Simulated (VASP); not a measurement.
Wanted: the native input for a VASP 6.6.1 run.

```yaml
Task: single point
Functional: PBEsol
Potentials_or_basis: VASP PAW PBE potentials, release 64 (Ni, O)
Cutoff: 520 eV
k_mesh: 12 × 12 × 4
Occupations: gaussian, width 0.05 eV
Spin: no spin polarisation
Dipole_correction: no
Further_INCAR_settings: ALGO = Normal; EDIFF = 1e-07; NBANDS = 31
```

The structure of NiO2 lies in POSCAR:

```
NiO2
1.0
    2.7833395248      0.0000000000      0.0000000000
   -1.3916697624      2.4465993769      0.0000000000
    0.0000000000      0.0000000000     10.8430490062
Ni O
2 4
Direct
    0.0000000000      0.0000000000      0.0000000000
    0.0000000000      0.0000000000      0.5000000000
    0.6666666667      0.3333333333      0.0860929541
    0.6666666667      0.3333333333      0.4139070459
    0.3333333333      0.6666666667      0.9139070459
    0.3333333333      0.6666666667      0.5860929541
```

This cell differs from its parent crystal: strain +0.0150 x Voigt [0, 1, 0, 0, 0, 0].

One way to write it, as run:

INCAR

```
SYSTEM = NiO2
  PREC = Accurate
  ENCUT = 520
  EDIFF = 1E-7
  ISMEAR = 0
  SIGMA = 0.05
  LREAL = .FALSE.
  LASPH = .TRUE.
  NELM = 100
  ALGO = Normal
  ISIF = 2
  LWAVE = .FALSE.
  LCHARG = .FALSE.
  GGA = PS
  NBANDS = 31
```

KPOINTS

```
regular mesh
0
G
  12 12 4
  0 0 0
```

Potentials or basis: VASP PAW PBE potentials, release 64 (Ni, O).

Launch:

```bash
$ cat potpaw_PBE.64/Ni/POTCAR potpaw_PBE.64/O/POTCAR > POTCAR
$ mpirun -np 1 vasp_std > vasp.out
```

It gave:

```yaml
Pressure: -2.2 GPa
Largest_force: 0.135 eV/Å
Band_gap_on_the_k_mesh: 1.07 eV (least direct gap 1.33 eV)
```

Caveat: the cell differs from its parent crystal (strain +0.0150 x Voigt [0, 1, 0, 0, 0, 0]); the PAW data sets were made with another functional, which shifts forces and pressure a little; the run has no spin polarisation.

It took 2.8 min on 1 thread of Intel(R) Xeon(R) 6975P-C (Granite Rapids), on a shared host, peak memory 0.37 GiB.
